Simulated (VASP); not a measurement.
Crystal: FeBrO.

```
Fe Br O
1.0
     3.39101    0.00000    0.00000
     0.00000    3.85342    0.00000
     0.00000    0.00000    7.86098
Fe Br O
2 2 2
Direct
  0.50000 0.00000 0.09700
  0.00000 0.50000 0.90300
  0.00000 0.00000 0.30500
  0.50000 0.50000 0.69500
  0.00000 0.00000 0.91700
  0.50000 0.50000 0.08300
```

Base run:

- Program: VASP 6.6.1
- Functional: PBE
- Potentials or basis: VASP PAW PBE potentials, release 64 (Fe, Br, O)
- Cutoff: 520 eV
- k mesh: 6 × 6 × 3
- Occupations: fermi-dirac, width 0.1 eV
- Spin: collinear spin, ferromagnetic start
- Starting moments: [4.0, 4.0, 0.0, 0.0, 0.0, 0.0] μB
- Hubbard terms: Fe d U = 5.3 eV

Its results: band gap on the k mesh 1.28 eV; pressure 11.3 GPa; net moment 10.00 μB per cell; site moments Fe +4.26; Br +0.25; O +0.36 μB; largest force 2.569 eV/Å.

The run is repeated on the same cell with these changes: further incar settings from ALGO = Normal; EDIFF = 1e-07; NBANDS = 34 to ALGO = Normal; EDIFF = 1e-06; NBANDS = 34; moments at the start from [4.0, 4.0, 0.0, 0.0, 0.0, 0.0] to [0.4, 0.4, 0.0, 0.0, 0.0, 0.0]. What comes out?

Band gap on the k mesh zero (filled and empty bands overlap); pressure 8.0 GPa; net moment 6.00 μB per cell; site moments Fe +3.34; Br -0.18; O -0.12 μB; largest force 1.939 eV/Å.

Caveats: this functional lacks dispersion, which binds layers or chains, so the pressure and a relaxed spacing across them are unreliable; the run started ferromagnetic, and an antiferromagnetic order may lie lower in energy; forces of over 1 eV/Å act on the atoms, so gaps and moduli don't describe the material at rest; the stress differs along the axes, from 8 to 14 GPa (at least some runs); the stress differs along the axes, from 4 to 11 GPa (at least some runs).

A k mesh can miss the band edges.

Time and hardware: of two timed runs behind this (PBE+U single point; inputs of 6 atoms), the shorter took 2.7 min of wall time and the longer 3.5 min, on one MPI rank of Intel Xeon 6975P-C (Granite Rapids). Launch command: `mpirun -np 1 vasp_std > vasp.out`. The hosts were shared with other jobs, which can slow a run.
